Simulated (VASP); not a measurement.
# Sn in VASP: further runs, part 2 of 2

VASP 6.6.1.

### Step 3. Single point, PBE (equal xy, yz and zx shear strains of +4 %)

File INCAR:

```
SYSTEM = Sn
  PREC = Accurate
  ENCUT = 520
  EDIFF = 1E-6
  ISMEAR = -1
  SIGMA = 0.03
  LREAL = .FALSE.
  LASPH = .TRUE.
  NELM = 60
  ALGO = Normal
  ISIF = 2
  LWAVE = .FALSE.
  LCHARG = .TRUE.
  GGA = PE
  LELF = .TRUE.
  LVHAR = .TRUE.
  NBANDS = 13
```

File KPOINTS:

```
Automatic mesh
0
G
  14 14 14
  0 0 0
```

File POSCAR:

```
Sn
1.0
    3.0877013286      0.0617540266      0.0617540266
    0.0617540266      3.0877013286      0.0617540266
    0.0617540266      0.0617540266      3.0877013286
Sn
1
Direct
    0.0000000000      0.0000000000      0.0000000000
```

Potentials or basis: VASP PAW PBE potentials, release 64 (Sn_d).

Run with:

```bash
> cat potpaw_PBE.64/Sn_d/POTCAR > POTCAR
> mpirun -np 1 vasp_std > vasp.out
```

OUTCAR:

```text
SYSTEM = Sn
   PREC = Accurate
   ENCUT = 520
   EDIFF = 1E-6
   ISMEAR = -1
   LREAL = .FALSE.
   LASPH = .TRUE.
   NELM = 60
   ISIF = 2
   GGA = PE

 ion  position               nearest neighbor table
   1  0.000  0.000  0.000-

  LATTYP: Found a trigonal (rhomboedric) cell.
 ALAT       =     3.0889361622
 COS(alpha) =     0.0403677059

  Lattice vectors:

 A1 = (   3.0877013286,   0.0617540266,   0.0617540266)
 A2 = (   0.0617540266,   3.0877013286,   0.0617540266)
 A3 = (   0.0617540266,   0.0617540266,   3.0877013286)

Analysis of symmetry for initial positions (statically):
=====================================================================
 Subroutine PRICEL returns:
 Original cell was already a primitive cell.

 Routine SETGRP: Setting up the symmetry group for a
 trigonal (rhombohedral) supercell.

 Subroutine GETGRP returns: Found 12 space group operations
 (whereof 12 operations were pure point group operations)
 out of a pool of 12 trial point group operations.

The static configuration has the point symmetry D_3d.

Analysis of symmetry for dynamics (positions and initial velocities):
=====================================================================
 Subroutine PRICEL returns:
 Original cell was already a primitive cell.

 Routine SETGRP: Setting up the symmetry group for a
 trigonal (rhombohedral) supercell.

 Subroutine GETGRP returns: Found 12 space group operations
 (whereof 12 operations were pure point group operations)
 out of a pool of 12 trial point group operations.

The dynamic configuration has the point symmetry D_3d.

 Subroutine INISYM returns: Found 12 space group operations
 (whereof 12 operations are pure point group operations),
 and found     1 'primitive' translations

----------------------------------------------------------------------------------------

                                     Primitive cell

  volume of cell :      29.4030

  direct lattice vectors                    reciprocal lattice vectors
     3.087701329  0.061754027  0.061754027     0.324119733 -0.006355289 -0.006355289
     0.061754027  3.087701329  0.061754027    -0.006355289  0.324119733 -0.006355289
     0.061754027  0.061754027  3.087701329    -0.006355289 -0.006355289  0.324119733

  length of vectors
     3.088936162  3.088936162  3.088936162     0.324244322  0.324244322  0.324244322

  position of ions in fractional coordinates (direct lattice)
     0.000000000  0.000000000  0.000000000

  ion indices of the primitive-cell ions
   primitive index   ion index
                 1           1

----------------------------------------------------------------------------------------

 KPOINTS: Automatic mesh

Automatic generation of k-mesh.
 Grid dimensions read from file:
 generate k-points for:   14   14   14

 Generating k-lattice:

  Cartesian coordinates                     Fractional coordinates (reciprocal lattice)
     0.023151409 -0.000453949 -0.000453949     0.071428571  0.000000000  0.000000000
    -0.000453949  0.023151409 -0.000453949     0.000000000  0.071428571  0.000000000
    -0.000453949 -0.000453949  0.023151409     0.000000000  0.000000000  0.071428571

  Length of vectors
     0.023160309  0.023160309  0.023160309

  Shift w.r.t. Gamma in fractional coordinates (k-lattice)
     0.000000000  0.000000000  0.000000000

 Subroutine IBZKPT returns following result:
 ===========================================

 Found    288 irreducible k-points:

 Following reciprocal coordinates:
            Coordinates               Weight
  0.000000  0.000000  0.000000      1.000000
  0.071429 -0.000000  0.000000      6.000000
  0.142857  0.000000  0.000000      6.000000
  0.214286 -0.000000 -0.000000      6.000000
  0.285714 -0.000000 -0.000000      6.000000
  0.357143 -0.000000 -0.000000      6.000000
[... 16 lines left out ...]
  0.214286  0.142857 -0.000000     12.000000
  0.285714  0.142857 -0.000000     12.000000
 [... further k-points ...]
   k-points           NKPTS =    288   k-points in BZ     NKDIM =    288   number of bands    NBANDS=     13
   number of dos      NEDOS =    301   number of ions     NIONS =      1
   total plane-waves  NPLWV =  13824
   dimension x,y,z NGX =    24 NGY =   24 NGZ =   24
   dimension x,y,z NGXF=    48 NGYF=   48 NGZF=   48
   ions per type =               1
   NGX,Y,Z   is equivalent  to a cutoff of  12.92, 12.92, 12.92 a.u.
   NGXF,Y,Z  is equivalent  to a cutoff of  25.83, 25.83, 25.83 a.u.
 SYSTEM =  Sn
   PREC   = accura    normal or accurate (medium, high low for compatibility)
   ISTART =      0    job   : 0-new  1-cont  2-samecut
   ICHARG =      2    charge: 1-file 2-atom 10-const
   ISPIN  =      1    spin polarized calculation?
   LNONCOLLINEAR =      F non collinear calculations
   LSORBIT =      F    spin-orbit coupling
   LASPH  =      T    aspherical Exc in radial PAW
   ENCUT  =  520.0 eV  38.22 Ry    6.18 a.u.   5.74  5.74  5.74*2*pi/ulx,y,z
   NELM   =     60;   NELMIN=  2; NELMDL= -5     # of ELM steps
   EDIFF  = 0.1E-05   stopping-criterion for ELM
   LREAL  =      F    real-space projection
   EDIFFG = 0.1E-04   stopping-criterion for IOM
   NSW    =      0    number of steps for IOM
   IBRION =     -1    ionic relax: 0-MD 1-quasi-New 2-CG
   NFREE  =      0    steps in history (QN), initial steepest desc. (CG)
   ISIF   =      2    stress and relaxation
   ISYM   =      2    0-nonsym 1-usesym 2-fastsym
   POTIM  = 0.5000    time-step for ionic-motion
   TEBEG  =    0.0;   TEEND  =   0.0 temperature during run
   PSTRESS=    0.0 pullay stress
   NELECT =      14.0000    total number of electrons
   NUPDOWN=      -1.0000    fix difference up-down
   EMIN   =  10.00;   EMAX   =-10.00  energy-range for DOS
   EFERMI =   0.00;   METHOD = LEGACY
   ISMEAR =    -1;   SIGMA  =   0.03  broadening in eV -4-tet -1-fermi 0-gaus
   EFERMI_NEDOS =   21; number of points for ismear=-14 and -15
   IALGO  =     38    algorithm
   IMIX   =      4    mixing-type and parameters
     AMIX     =   0.40;   BMIX     =  1.00
     AMIX_MAG =   1.60;   BMIX_MAG =  1.00
  volume/ion in A,a.u.               =      29.40       198.42
  Fermi-wavevector in a.u.,A,eV,Ry     =   1.278362  2.415753 22.234756  1.634208
  Thomas-Fermi vector in A             =   2.410909
   LORBIT       =      0    0 simple, 1 ext, 2 COOP (PROOUT), +10 PAW based schemes
   GGA     = PE    functional components
   LHFCALC =     F    Hartree Fock is set to
   AEXX    =    0.0000 exact exchange contribution
   IVDW    =     0    specifies the selected vdW correction
   LEPSILON=     F    determine dielectric tensor
   LRPA    =     F    only Hartree local field effects (RPA)
 non-spin polarized calculation
  energy-cutoff  :      520.00
  volume of cell :       29.40
 maximum number of plane-waves:       804
   NGX = 11   NGY = 11   NGZ = 11

 number of electron      13.9999997 magnetization

 Free energy of the ion-electron system (eV)
  ---------------------------------------------------
  ext. energy  EPLUGINS =         0.00000000
  ---------------------------------------------------
  free energy    TOTEN  =        -3.77467359 eV

  energy without entropy =       -3.77296429  energy(sigma->0) =       -3.77381894

 E-fermi :   6.8907     XC(G=0):  -9.8884

 val. band max:        6.8842386394   @ k =   0.5000   0.3571   0.0714
 cond. band min:       6.8952065530   @ k =  -0.3571   0.3571   0.2143
 fundamental gap:      0.0109679136
 Fermi energy:         6.8907209505

 k-point     1 :       0.0000    0.0000    0.0000
  band No.  band energies     occupation
      1     -14.6234      2.00000
      2     -14.6234      2.00000
      3     -14.2699      2.00000
      4     -14.2699      2.00000
      5     -14.2547      2.00000
      6      -3.6575      2.00000
      7      12.1534      0.00000
      8      12.1534      0.00000
      9      12.3876      0.00000
     10      15.5475      0.00000
     11      15.5475      0.00000
     12      16.8054      0.00000
     13      26.2303      0.00000

 k-point     2 :       0.0714   -0.0000    0.0000
  band No.  band energies     occupation
      1     -14.6225      2.00000
      2     -14.6092      2.00000
      3     -14.2746      2.00000
      4     -14.2715      2.00000
      5     -14.2574      2.00000
      6      -3.5773      2.00000
      7      11.1543      0.00000
      8      12.2365      0.00000
      9      12.3999      0.00000
     10      15.6104      0.00000
     11      16.1611      0.00000
[... 339 lines left out ...]
 k-point    24 :       0.2857    0.1429   -0.0000
  band No.  band energies     occupation
      1     -14.5764      2.00000
      2     -14.4259      2.00000
      3     -14.3456      2.00000
      4     -14.3181      2.00000
      5     -14.2767      2.00000
      6      -2.1165      2.00000
      7       6.1540      2.00000
      8      10.8142      0.00000
      9      13.7106      0.00000
     10      17.0355      0.00000
     11      17.6710      0.00000
     12      20.4315      0.00000
     13      22.4162      0.00000

 [... further k-points ...]
[... 5 lines left out ...]
  --------------------------------------------------------------------------------------
  -------------------------------------------------------------------------------------
  Total        0.0152941      0.0152941      0.0152941     -0.0272756     -0.0272756     -0.0272756
  in kB        0.8333779      0.8333779      0.8333779     -1.4862551     -1.4862551     -1.4862551
  external PRESSURE =       0.8333779 kB  Pullay stress =       0.0000000 kB

 VOLUME and BASIS-vectors are now :
 -----------------------------------------------------------------------------
  energy-cutoff  :      520.00
  volume of cell :       29.40
      direct lattice vectors                 reciprocal lattice vectors
     3.087701329  0.061754027  0.061754027     0.324119733 -0.006355289 -0.006355289
     0.061754027  3.087701329  0.061754027    -0.006355289  0.324119733 -0.006355289
     0.061754027  0.061754027  3.087701329    -0.006355289 -0.006355289  0.324119733

 POSITION                                       TOTAL-FORCE (eV/Angst)
 -----------------------------------------------------------------------------------
      0.00000      0.00000      0.00000         0.000000      0.000000      0.000000
 -----------------------------------------------------------------------------------
    total drift:                                0.000000      0.000000      0.000000

  FREE ENERGIE OF THE ION-ELECTRON SYSTEM (eV)
  ---------------------------------------------------
  free  energy   TOTEN  =        -3.7746735921 eV

  energy  without entropy=       -3.7729642909  energy(sigma->0) =       -3.77381894
```

stdout:

```text
POSCAR found type information on POSCAR Sn
 POSCAR found :  1 types and       1 ions
 scaLAPACK will be used
 LDA part: xc-table for (Slater+PW92), standard interpolation
 POSCAR, INCAR and KPOINTS ok, starting setup
 FFT: planning ... GRIDC
 FFT: planning ... GRID_SOFT
 FFT: planning ... GRID
 WAVECAR not read
 entering main loop
```

Wall time 27 s (1 thread of Intel Xeon Platinum 8488C (Sapphire Rapids), shared host); peak memory 0.21 GiB.

What came out:

| Item | Value |
| --- | --- |
| Free energy | -3.7747 eV |
| Pressure | 0.1 GPa |
| Band gap on the k mesh | zero (bands 7 and 8 overlap by 7.05 eV) |

Levels at points of the mesh, in eV from the Fermi level:
```tsv
k point	band 5	band 6	band 7	band 8	band 9	band 10
(0.00, 0.00, 0.00)	-21.15	-10.55	5.26	5.26	5.50	8.66
(0.50, 0.00, 0.00)	-21.15	-7.60	-4.41	7.67	7.81	11.30
(0.50, 0.50, 0.00)	-21.04	-4.48	-2.28	-1.78	2.97	10.27
(0.50, 0.50, 0.50)	-21.03	-0.94	-0.28	0.50	0.50	5.47
```

Caveat: the cell differs from its parent crystal (equal xy, yz and zx shear strains of +4 %); spin-orbit coupling is left out, which moves the levels of the heavy elements.

### Step 4. Single point, PBE (x and y stretched by +1 %, z held)

File INCAR:

```
SYSTEM = Sn
PREC = Accurate ; ENCUT = 520
EDIFF = 1E-7 ; ISMEAR = -1
SIGMA = 0.03 ; LREAL = .False.
LASPH = .True. ; NELM = 100
ALGO = Normal ; ISIF = 2
LWAVE = .False. ; LCHARG = .False.
GGA = PE ; NBANDS = 13
```

File KPOINTS:

```
regular mesh
0
Gamma
  14 14 14
  0 0 0
```

File POSCAR:

```
Sn
1.0
    3.1185783419      0.0000000000      0.0000000000
    0.0000000000      3.1185783419      0.0000000000
    0.0000000000      0.0000000000      3.0877013286
Sn
1
Direct
    0.0000000000      0.0000000000      0.0000000000
```

Potentials or basis: VASP PAW PBE potentials, release 64 (Sn_d).

Run with:

```bash
> cat potpaw_PBE.64/Sn_d/POTCAR > POTCAR
> mpirun -np 1 vasp_std > vasp.out
```

OUTCAR:

```text
SYSTEM = Sn
   PREC = Accurate
   ENCUT = 520
   EDIFF = 1E-7
   ISMEAR = -1
   LREAL = .False.
   LASPH = .True.
   NELM = 100
   ISIF = 2
   GGA = PE

 ion  position               nearest neighbor table
   1  0.000  0.000  0.000-

  LATTYP: Found a simple tetragonal cell.
 ALAT       =     3.1185783419
 C/A-ratio  =     0.9900990099

  Lattice vectors:

 A1 = (   3.1185783419,   0.0000000000,   0.0000000000)
 A2 = (   0.0000000000,   3.1185783419,   0.0000000000)
 A3 = (   0.0000000000,   0.0000000000,   3.0877013286)

[... 553 lines left out ...]
      5     -14.5265      2.00000
      6      -1.2110      2.00000
      7       4.6562      2.00000
      8       8.9352      0.00000
      9      14.5709      0.00000
     10      14.8605      0.00000
     11      17.8781      0.00000
     12      21.2740      0.00000
     13      21.8448      0.00000

 [... further k-points ...]
[... 5 lines left out ...]
  --------------------------------------------------------------------------------------
  -------------------------------------------------------------------------------------
  Total       -0.2416141     -0.2416141     -0.0446780      0.0000000      0.0000000     -0.0000000
  in kB      -12.8909315    -12.8909315     -2.3837224      0.0000000      0.0000000     -0.0000000
  external PRESSURE =      -9.3885284 kB  Pullay stress =       0.0000000 kB

 VOLUME and BASIS-vectors are now :
 -----------------------------------------------------------------------------
  energy-cutoff  :      520.00
  volume of cell :       30.03
      direct lattice vectors                 reciprocal lattice vectors
     3.118578342  0.000000000  0.000000000     0.320658932  0.000000000  0.000000000
     0.000000000  3.118578342  0.000000000     0.000000000  0.320658932  0.000000000
     0.000000000  0.000000000  3.087701329     0.000000000  0.000000000  0.323865521

 POSITION                                       TOTAL-FORCE (eV/Angst)
 -----------------------------------------------------------------------------------
      0.00000      0.00000      0.00000         0.000000      0.000000      0.000000
 -----------------------------------------------------------------------------------
    total drift:                               -0.000000     -0.000000      0.000000

  FREE ENERGIE OF THE ION-ELECTRON SYSTEM (eV)
  ---------------------------------------------------
  free  energy   TOTEN  =        -3.7738585858 eV

  energy  without entropy=       -3.7721861642  energy(sigma->0) =       -3.77302238
```

OSZICAR:

```text
N       E                     dE             d eps       ncg     rms          rms(c)
DAV:   1     0.811692596022E+02    0.81169E+02   -0.72844E+03  7664   0.156E+03
DAV:   2     0.213561987118E+01   -0.79034E+02   -0.76479E+02  7953   0.335E+02
DAV:   3    -0.364812610343E+01   -0.57837E+01   -0.57654E+01  8753   0.749E+01
DAV:   4    -0.377412636030E+01   -0.12600E+00   -0.12597E+00  8798   0.118E+01
DAV:   5    -0.377862297855E+01   -0.44966E-02   -0.44965E-02  9788   0.217E+00    0.149E+00
DAV:   6    -0.377381028427E+01    0.48127E-02   -0.10432E-02  9328   0.176E+00    0.844E-01
DAV:   7    -0.377377351428E+01    0.36770E-04   -0.73463E-03  9238   0.145E+00    0.113E-01
DAV:   8    -0.377386140153E+01   -0.87887E-04   -0.96428E-04  9128   0.492E-01    0.317E-02
DAV:   9    -0.377385779362E+01    0.36079E-05   -0.26570E-05 10148   0.666E-02    0.171E-02
DAV:  10    -0.377385835421E+01   -0.56060E-06   -0.53257E-06  8268   0.273E-02    0.274E-03
DAV:  11    -0.377385880288E+01   -0.44867E-06   -0.17094E-07  7886   0.594E-03    0.109E-03
DAV:  12    -0.377385849499E+01    0.30789E-06   -0.58665E-08  6108   0.339E-03    0.528E-04
DAV:  13    -0.377385858585E+01   -0.90855E-07   -0.89867E-09  4649   0.145E-03
   1 F= -.37738586E+01 E0= -.37730224E+01  d E =-.167242E-02
```

It took 38 s on 1 thread of Intel Xeon Platinum 8488C (Sapphire Rapids), shared host; peak memory 0.22 GiB.

Results:

```
Free energy            : -3.7739 eV
Pressure               : -0.9 GPa
Band gap on the k mesh : zero (bands 7 and 8 overlap by 7.15 eV)
```

Caveat: the cell differs from its parent crystal (x and y stretched by +1 %, z held); spin-orbit coupling is left out, which moves the levels of the heavy elements.

### Step 5. Summary

| cell | gap on the mesh (eV) | pressure (GPa) |
| --- | --- | --- |
| a = 3.088 Å, 1 atom | none | -0.1 |
| a = 3.089 Å, angles 87.7°, 1 atom | none | 0.1 |
| a = 3.119, b = 3.119, c = 3.088 Å, 1 atom | none | -0.9 |

Alike in all rows: task single point; level PBE; potentials or basis VASP PAW PBE potentials, release 64 (Sn_d); no spin polarisation; k mesh 14 × 14 × 14; cutoff (eV) 520; smearing fermi-dirac 0.03 eV.

Caveats: spin-orbit coupling is left out, which moves the levels of the heavy elements.

Absolute energies hang on the potentials; compare differences alone.

The gap in the log of VASP goes by the Fermi energy; the results here count the filled bands.